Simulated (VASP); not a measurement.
RuC18, 19 atoms in the cell. The cell holds a slab with vacuum, 19 atoms: a = 7.398 Å, b = 7.398 Å, c = 13.000 Å, α = 90.00°, β = 90.00°, γ = 120.00°. 

```yaml
Program: VASP 6.6.1
Task: single point
Functional: PBE
Potentials_or_basis: VASP PAW PBE potentials, release 64 (C, Ru_pv)
Cutoff: 520 eV
k_mesh: 2 × 2 × 1
Occupations: gaussian, width 0.02 eV
Spin: no spin polarisation
Dipole_correction: no
Further_INCAR_settings: LREAL = Auto; ALGO = Normal; EDIFF = 1e-06; NBANDS = 58
```

Potentials or basis: VASP PAW PBE potentials, release 64 (C, Ru_pv).

Run with:

```bash
$ cat potpaw_PBE.64/C/POTCAR potpaw_PBE.64/Ru_pv/POTCAR > POTCAR
$ mpirun -np 1 vasp_std > vasp.out
```

Hardware: 1 thread of AMD EPYC 9R45 96-Core Processor (Zen 5), on a shared host.

Problem. Estimate the wall time of this run.

Solution. Wall time 3.4 min on 1 thread of AMD EPYC 9R45 96-Core Processor (Zen 5) (shared host), peak memory 0.6 GiB. Counts: scf iterations 28, k points 4.
